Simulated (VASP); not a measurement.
# BiN (Pmm2) in VASP: single point with PBE

Aim: the single point of BiN with PBE.

Everything below comes from runs of VASP 6.6.1. Logs are shortened: lines on timing, memory, paths and dates and some standing lists are left out, and cuts for length are marked.

### Step 1. The cell of the first run

The typed cell holds 2 atoms: a = 3.313 Å, b = 3.383 Å, c = 3.381 Å, α = 90.00°, β = 90.00°, γ = 90.00°.

The cell was built from a structure type or drawn by symmetry, and may not be a known phase.

### Step 2. Single point, PBE

The input, INCAR:

```
ALGO = Normal
EDIFF = 1E-6
ENCUT = 600
GGA = PE
GGA_COMPAT = F
ISIF = 2
ISMEAR = 0
LASPH = T
LCHARG = F
LREAL = F
LWAVE = F
NBANDS = 17
NELM = 120
PREC = Accurate
SIGMA = 0.15
```

The input, KPOINTS:

```
k-points
0
Gamma
  5 3 5
```

The input, POSCAR:

```
BiN
1.0
    3.3126083494      0.0000000000      0.0000000000
    0.0000000000      3.3826227512      0.0000000000
    0.0000000000      0.0000000000      3.3814177710
Bi N
1 1
Direct
    0.0000000000      0.0000000000      0.1251232613
    0.0000000000      0.5000000000      0.6248767387
```

Potentials or basis: VASP PAW PBE potentials, release 64 (Bi_d, N).

On the command line:

```console
cat potpaw_PBE.64/Bi_d/POTCAR potpaw_PBE.64/N/POTCAR > POTCAR
mpirun -np 1 vasp_std > vasp.out
```

OUTCAR:

```text
EDIFF = 1E-6
   ENCUT = 600
   GGA = PE
   ISIF = 2
   ISMEAR = 0
   LASPH = T
   LREAL = F
   NELM = 120
   PREC = Accurate

 ion  position               nearest neighbor table
   1  0.000  0.000  0.125-   2 2.39   2 2.39   2 2.39   2 2.39
   2  0.000  0.500  0.625-   1 2.39   1 2.39   1 2.39   1 2.39

  LATTYP: Found a simple orthorhombic cell.
 ALAT       =     3.3126083494
 B/A-ratio  =     1.0207719761
 C/A-ratio  =     1.0211357319

  Lattice vectors:

 A1 = (  -3.3126083494,   0.0000000000,   0.0000000000)
 A2 = (   0.0000000000,   0.0000000000,   3.3814177710)
 A3 = (   0.0000000000,   3.3826227512,   0.0000000000)

Analysis of symmetry for initial positions (statically):
=====================================================================
 Subroutine PRICEL returns:
 Original cell was already a primitive cell.

 Routine SETGRP: Setting up the symmetry group for a
 simple orthorhombic supercell.

 Subroutine GETGRP returns: Found  4 space group operations
 (whereof  4 operations were pure point group operations)
 out of a pool of  8 trial point group operations.

The static configuration has the point symmetry C_2v.

Analysis of symmetry for dynamics (positions and initial velocities):
=====================================================================
 Subroutine PRICEL returns:
 Original cell was already a primitive cell.

 Routine SETGRP: Setting up the symmetry group for a
 simple orthorhombic supercell.

 Subroutine GETGRP returns: Found  4 space group operations
 (whereof  4 operations were pure point group operations)
 out of a pool of  8 trial point group operations.

The dynamic configuration has the point symmetry C_2v.

 Subroutine INISYM returns: Found  4 space group operations
 (whereof  4 operations are pure point group operations),
 and found     1 'primitive' translations

----------------------------------------------------------------------------------------

                                     Primitive cell

  volume of cell :      37.8898

  direct lattice vectors                    reciprocal lattice vectors
     3.312608349  0.000000000  0.000000000     0.301876918  0.000000000  0.000000000
     0.000000000  3.382622751  0.000000000     0.000000000  0.295628592  0.000000000
     0.000000000  0.000000000  3.381417771     0.000000000  0.000000000  0.295733940

  length of vectors
     3.312608349  3.382622751  3.381417771     0.301876918  0.295628592  0.295733940

  position of ions in fractional coordinates (direct lattice)
     0.000000000  0.000000000  0.125123261
     0.000000000  0.500000000  0.624876739

  ion indices of the primitive-cell ions
   primitive index   ion index
                 1           1
                 2           2

----------------------------------------------------------------------------------------

 KPOINTS: k-points

Automatic generation of k-mesh.
 Grid dimensions read from file:
 generate k-points for:    5    3    5

 Generating k-lattice:

  Cartesian coordinates                     Fractional coordinates (reciprocal lattice)
     0.060375384  0.000000000  0.000000000     0.200000000  0.000000000  0.000000000
     0.000000000  0.098542864  0.000000000     0.000000000  0.333333333  0.000000000
     0.000000000  0.000000000  0.059146788     0.000000000  0.000000000  0.200000000

  Length of vectors
     0.060375384  0.098542864  0.059146788

  Shift w.r.t. Gamma in fractional coordinates (k-lattice)
     0.000000000  0.000000000  0.000000000

 Subroutine IBZKPT returns following result:
 ===========================================

 Found     18 irreducible k-points:

 Following reciprocal coordinates:
            Coordinates               Weight
  0.000000  0.000000  0.000000      1.000000
  0.200000  0.000000  0.000000      2.000000
  0.400000  0.000000  0.000000      2.000000
  0.000000  0.333333  0.000000      2.000000
  0.200000  0.333333  0.000000      4.000000
  0.400000  0.333333  0.000000      4.000000
[... 10 lines left out ...]
  0.200000  0.333333  0.400000      8.000000
  0.400000  0.333333  0.400000      8.000000
   k-points           NKPTS =     18   k-points in BZ     NKDIM =     18   number of bands    NBANDS=     17
   number of dos      NEDOS =    301   number of ions     NIONS =      2
   total plane-waves  NPLWV =  21952
   dimension x,y,z NGX =    28 NGY =   28 NGZ =   28
   dimension x,y,z NGXF=    56 NGYF=   56 NGZF=   56
   ions per type =               1   1
   NGX,Y,Z   is equivalent  to a cutoff of  14.05, 13.76, 13.77 a.u.
   NGXF,Y,Z  is equivalent  to a cutoff of  28.10, 27.52, 27.53 a.u.
 SYSTEM =  unknown system
   PREC   = accura    normal or accurate (medium, high low for compatibility)
   ISTART =      0    job   : 0-new  1-cont  2-samecut
   ICHARG =      2    charge: 1-file 2-atom 10-const
   ISPIN  =      1    spin polarized calculation?
   LNONCOLLINEAR =      F non collinear calculations
   LSORBIT =      F    spin-orbit coupling
   LASPH  =      T    aspherical Exc in radial PAW
   ENCUT  =  600.0 eV  44.10 Ry    6.64 a.u.   6.62  6.76  6.75*2*pi/ulx,y,z
   NELM   =    120;   NELMIN=  2; NELMDL= -5     # of ELM steps
   EDIFF  = 0.1E-05   stopping-criterion for ELM
   LREAL  =      F    real-space projection
   EDIFFG = 0.1E-04   stopping-criterion for IOM
   NSW    =      0    number of steps for IOM
   IBRION =     -1    ionic relax: 0-MD 1-quasi-New 2-CG
   NFREE  =      0    steps in history (QN), initial steepest desc. (CG)
   ISIF   =      2    stress and relaxation
   ISYM   =      2    0-nonsym 1-usesym 2-fastsym
   POTIM  = 0.5000    time-step for ionic-motion
   TEBEG  =    0.0;   TEEND  =   0.0 temperature during run
   PSTRESS=    0.0 pullay stress
   NELECT =      20.0000    total number of electrons
   NUPDOWN=      -1.0000    fix difference up-down
   EMIN   =  10.00;   EMAX   =-10.00  energy-range for DOS
   EFERMI =   0.00;   METHOD = LEGACY
   ISMEAR =     0;   SIGMA  =   0.15  broadening in eV -4-tet -1-fermi 0-gaus
   EFERMI_NEDOS =   21; number of points for ismear=-14 and -15
   IALGO  =     38    algorithm
   IMIX   =      4    mixing-type and parameters
     AMIX     =   0.40;   BMIX     =  1.00
     AMIX_MAG =   1.60;   BMIX_MAG =  1.00
  volume/ion in A,a.u.               =      18.94       127.85
  Fermi-wavevector in a.u.,A,eV,Ry     =   1.323053  2.500208 23.816590  1.750470
  Thomas-Fermi vector in A             =   2.452689
   LORBIT       =      0    0 simple, 1 ext, 2 COOP (PROOUT), +10 PAW based schemes
   GGA     = PE    functional components
   LHFCALC =     F    Hartree Fock is set to
   AEXX    =    0.0000 exact exchange contribution
   IVDW    =     0    specifies the selected vdW correction
   LEPSILON=     F    determine dielectric tensor
   LRPA    =     F    only Hartree local field effects (RPA)
 non-spin polarized calculation
 Gauss-broadening in eV      SIGMA  =   0.15
  energy-cutoff  :      600.00
  volume of cell :       37.89
 maximum number of plane-waves:      1285
 NGX is ok and might be reduce to    28
   NGX = 13   NGY = 13   NGZ = 13

 number of electron      19.9999999 magnetization

 Free energy of the ion-electron system (eV)
  ---------------------------------------------------
  ext. energy  EPLUGINS =         0.00000000
  ---------------------------------------------------
  free energy    TOTEN  =        -9.92984896 eV

  energy without entropy =       -9.92061838  energy(sigma->0) =       -9.92523367

 E-fermi :   6.6896     XC(G=0): -10.5341

 val. band max:        6.5972549938   @ k =   0.0000   0.0000   0.4000
 cond. band min:       6.7690783237   @ k =   0.0000   0.3333   0.4000
 fundamental gap:      0.1718233299
 Fermi energy:         6.6896181010

 k-point     1 :       0.0000    0.0000    0.0000
  band No.  band energies     occupation
      1     -16.1218      2.00000
      2     -16.0272      2.00000
      3     -15.7963      2.00000
      4     -15.7956      2.00000
      5     -15.7712      2.00000
      6      -8.9509      2.00000
[... 9 lines left out ...]
     16      20.8186      0.00000
     17      23.5492      0.00000

 k-point     2 :       0.2000    0.0000    0.0000
  band No.  band energies     occupation
      1     -16.0476      2.00000
      2     -16.0237      2.00000
      3     -15.8202      2.00000
      4     -15.8195      2.00000
      5     -15.7692      2.00000
      6      -8.6949      2.00000
[... 9 lines left out ...]
     16      20.8767      0.00000
     17      21.4180      0.00000

 k-point     3 :       0.4000    0.0000    0.0000
  band No.  band energies     occupation
      1     -16.0179      2.00000
      2     -15.9279      2.00000
      3     -15.8586      2.00000
      4     -15.8579      2.00000
      5     -15.7660      2.00000
      6      -8.2116      2.00000
[... 9 lines left out ...]
     16      18.5925      0.00000
     17      18.5983      0.00000

 k-point     4 :       0.0000    0.3333    0.0000
  band No.  band energies     occupation
      1     -16.0767      2.00000
      2     -15.8920      2.00000
      3     -15.8487      2.00000
      4     -15.8396      2.00000
      5     -15.7926      2.00000
      6      -7.7549      2.00000
[... 9 lines left out ...]
     16      18.7113      0.00000
     17      22.6082      0.00000
[... 223 lines left out ...]
      1     -16.0089      2.00000
      2     -15.9840      2.00000
      3     -15.8429      2.00000
      4     -15.8323      2.00000
      5     -15.7734      2.00000
      6      -6.1842      2.00000
[... 9 lines left out ...]
     16      20.3545      0.00000
     17      20.6916      0.00000

 k-point    17 :       0.2000    0.3333    0.4000
  band No.  band energies     occupation
      1     -16.0028      2.00000
      2     -15.9015      2.00000
      3     -15.8711      2.00000
      4     -15.8595      2.00000
      5     -15.7705      2.00000
      6      -6.0552      2.00000
[... 9 lines left out ...]
     16      19.1856      0.00000
     17      22.2675      0.00000

 k-point    18 :       0.4000    0.3333    0.4000
  band No.  band energies     occupation
      1     -15.9952      2.00000
      2     -15.9163      2.00000
      3     -15.9032      2.00000
      4     -15.7818      2.00000
      5     -15.7487      2.00000
      6      -5.8392      2.00000
[... 9 lines left out ...]
     16      20.1798      0.00000
     17      24.9394      0.00000

------------------------ aborting loop because EDIFF is reached ----------------------------------------

  FORCE on cell =-STRESS in cart. coord.  units (eV):
  Direction    XX          YY          ZZ          XY          YZ          ZX
  --------------------------------------------------------------------------------------
  -------------------------------------------------------------------------------------
  Total        0.0938088      0.0692186      0.0756518      0.0000000      0.0000000      0.0000000
  in kB        3.9667220      2.9269199      3.1989494      0.0000000      0.0000000      0.0000000
  external PRESSURE =       3.3641971 kB  Pullay stress =       0.0000000 kB

 VOLUME and BASIS-vectors are now :
 -----------------------------------------------------------------------------
  energy-cutoff  :      600.00
  volume of cell :       37.89
      direct lattice vectors                 reciprocal lattice vectors
     3.312608349  0.000000000  0.000000000     0.301876918  0.000000000  0.000000000
     0.000000000  3.382622751  0.000000000     0.000000000  0.295628592  0.000000000
     0.000000000  0.000000000  3.381417771     0.000000000  0.000000000  0.295733940

 POSITION                                       TOTAL-FORCE (eV/Angst)
 -----------------------------------------------------------------------------------
      0.00000      0.00000      0.42309         0.000000      0.000000     -0.000258
      0.00000      1.69131      2.11297         0.000000      0.000000      0.000258
 -----------------------------------------------------------------------------------
    total drift:                               -0.000000      0.000000      0.000007

  FREE ENERGIE OF THE ION-ELECTRON SYSTEM (eV)
  ---------------------------------------------------
  free  energy   TOTEN  =        -9.9298489621 eV

  energy  without entropy=       -9.9206183755  energy(sigma->0) =       -9.92523367
```

It took 18 s on 1 thread of Intel Xeon Platinum 8375C at 2.90GHz (Ice Lake), shared host; peak memory 0.15 GiB.

Results:

| Item | Value |
| --- | --- |
| Free energy | -9.9298 eV |
| Pressure | 0.3 GPa |
| Band gap on the k mesh | zero (bands 10 and 11 overlap by 0.96 eV) |

Caveat: the k points lie up to 0.62 Å⁻¹ apart, too coarse for converged energies and pressures of a metal; spin-orbit coupling is left out, which moves the levels of the heavy elements.
